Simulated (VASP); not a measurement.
ZnO: relaxation of cell and atoms with PBEsol

ZnO:

```
Zn O
1.0
     1.62413   -2.77700    0.00000
     1.62413    2.77700    0.00000
     0.00000    0.00000    5.25443
Zn O
2 2
Cartesian
  1.6241 -1.9354 5.2535
  1.6241 1.9354 2.6263
  1.6241 1.7651 4.5985
  1.6241 -1.7651 1.9713
```

* Program: VASP 6.6.1
* Task: relaxation of cell and atoms
* Functional: PBEsol
* Potentials or basis: VASP PAW PBE potentials, release 64 (Zn, O)
* Cutoff: 600 eV
* k mesh: 9 × 9 × 4
* Occupations: fermi-dirac, width 0.03 eV
* Spin: no spin polarisation
* Dipole correction: no
* Further INCAR settings: ALGO = Normal; EDIFF = 1e-07; IBRION = 2; EDIFFG = -0.01; NSW = 100; ISIF = 3

```yaml
Relaxed_volume: 11.85 Å³/atom
Relaxed_cell: a = 3.237 Å, b = 3.237 Å, c = 5.224 Å, α = 90.00°, β = 90.00°, γ = 120.03°
Space_group_after_relaxing_to_0.1_Å: P6_3mc (No. 186)
Energy_gained_by_relaxing: 4.7 meV/atom
Ionic_steps: 15
Pressure_after_relaxing: -0.1 GPa
Largest_force_after_relaxing: 0.004 eV/Å
Band_gap_on_the_k_mesh: 0.68 eV
```

Forces in eV/Å, atoms in the order of the input:
```
Zn   0.000 -0.004  0.002
Zn   0.000  0.004  0.002
O    0.000  0.003 -0.002
O    0.000 -0.003 -0.002
```

Step by step:
```tsv
step	energy change (eV)	largest force (eV/Å)	pressure (GPa)	volume (Å³)
1	0.0000	0.1333	-0.33	47.40
2	-0.0024	0.1054	0.16	47.23
3	-0.0035	0.1509	0.82	47.03
4	-0.0049	0.1463	0.74	47.07
5	-0.0087	0.1351	0.48	47.18
6	-0.0140	0.1132	-0.17	47.40
7	-0.0143	0.0962	-1.40	47.86
8	-0.0159	0.0963	-0.78	47.63
9	-0.0177	0.0435	0.22	47.32
10	-0.0177	0.0405	0.07	47.35
11	-0.0181	0.0231	0.06	47.35
12	-0.0184	0.0317	0.04	47.36
13	-0.0185	0.0212	0.07	47.36
14	-0.0187	0.0099	-0.01	47.38
15	-0.0188	0.0045	-0.08	47.40
```

Final structure:
```yaml
crystal:
  lattice:
    - [1.61794, -2.80397, 0.00000]
    - [1.61794, 2.80397, 0.00000]
    - [0.00000, 0.00000, 5.22438]
  atoms:
    - { symbol: Zn, position: [0.83319, 0.16681, 0.99800] }
    - { symbol: Zn, position: [0.16681, 0.83319, 0.49800] }
    - { symbol: O, position: [0.16651, 0.83349, 0.87700] }
    - { symbol: O, position: [0.83349, 0.16651, 0.37700] }
```

Levels at points of the mesh, in eV from the valence-band top:
```csv
k point,band 14,band 15,band 16,band 17,band 18,band 19,band 20,band 21,band 22
"(0.00, 0.00, 0.00)",-0.81,-0.81,-0.09,0.00,0.00,0.68,5.13,8.08,12.81
"(0.00, 0.00, 0.50)",-2.27,-0.40,-0.40,-0.40,-0.40,3.37,3.37,9.93,9.93
```

It took 24 min on 1 thread of Oxide Virtual Turin-like Processor, with other jobs on the host, peak memory 0.22 GiB.

Caveat: semilocal functionals underestimate gaps, and a narrow one can read as zero; the PAW data sets were made with another functional, which shifts forces and pressure a little.
